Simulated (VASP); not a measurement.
A run of VASP 6.6.1:

The input INCAR:

```
SYSTEM = SiC
PREC = Accurate
ENCUT = 600
EDIFF = 1E-6
ISMEAR = 0
SIGMA = 0.1
LREAL = .FALSE.
LASPH = .TRUE.
NELM = 120
ALGO = Normal
ISIF = 2
LWAVE = .FALSE.
LCHARG = .FALSE.
GGA = CA
NBANDS = 11
GGA_COMPAT = .FALSE.
```

The input KPOINTS:

```
regular mesh
0
G
  8 8 8
  0 0 0
```

Contents of POSCAR:

```
SiC
1.0
    0.0000000000      2.1769966200      2.1769966200
    2.1769966200      0.0000000000      2.1769966200
    2.1769966200      2.1769966200      0.0000000000
Si C
1 1
Direct
    0.7500000000      0.7500000000      0.7500000000
    0.0000000000      0.0000000000      0.0000000000
```

Potentials or basis: VASP PAW LDA potentials, release 64 (Si, C).

Launch:

```bash
$ cat potpaw_LDA.64/Si/POTCAR potpaw_LDA.64/C/POTCAR > POTCAR
$ mpirun -np 1 vasp_std > vasp.out
```

Hardware: 1 thread of Intel Xeon 8481C, with other jobs on the host.

Task: How long does it take, and how much memory?

Result: Run time: 5.9 s on 1 thread of Intel Xeon 8481C (shared host), peak memory 0.13 GiB. Counts: scf iterations 11, k points 29.
